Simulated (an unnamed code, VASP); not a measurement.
**Bi in VASP and in the unnamed code**

```
Bi
1.0
    -4.47922    4.47922    2.07931
     4.47922   -4.47922    2.07931
     4.47922    4.47922   -2.07931
Bi
4
Cartesian
  3.1744 1.3048 0.0000
  1.3048 3.1744 2.0793
  1.3048 5.7841 0.0000
  3.1744 -1.3048 2.0793
```

Alike in both runs: task single point; functional LDA; k mesh 7 × 7 × 7; occupations fermi-dirac, width 0.05 eV; no spin polarisation.

|  | VASP | unnamed code |
| --- | --- | --- |
| version | VASP 6.6.1 | unnamed code |
| potentials or method | VASP PAW LDA potentials, release 64 (Bi_d) | unnamed-code PAW |
| plane-wave cutoff (eV) | 520 | 420 |
| valence electrons in the cell | 60 | 60 |

```csv
,VASP,unnamed code,unnamed code less VASP
gap on the k mesh at the Fermi level (eV),none,none,-
pressure (GPa),-3.4,-3.4,-0.03
"traceless stress, the component that is largest in VASP (GPa)",-0.52,-0.55,-0.031
rms of the force components (eV/Å),0.118,0.123,+0.0051
```

LDA's correlation is that of Perdew and Zunger in VASP and of Perdew and Wang (1992) in the unnamed code. Atom by atom the forces differ by 0.005 eV/Å (rms over components). A gap of «none» marks a metal or a gap that the smearing closes.

Neither program's run includes spin-orbit coupling.

How long it took:

- unnamed code: 3.7 s of wall time on 2 threads of an Intel Xeon Platinum 8488C (Sapphire Rapids), started by `dft run input.yaml --threads 2 --pin off --max-ram 5632MiB --backend cpu --events-out ev --progress --plain --runs-dir out`.

Each time is that of a single run on a shared host, so it is rough. A run may also have computed things that aren't shown. The unnamed code was a development build.
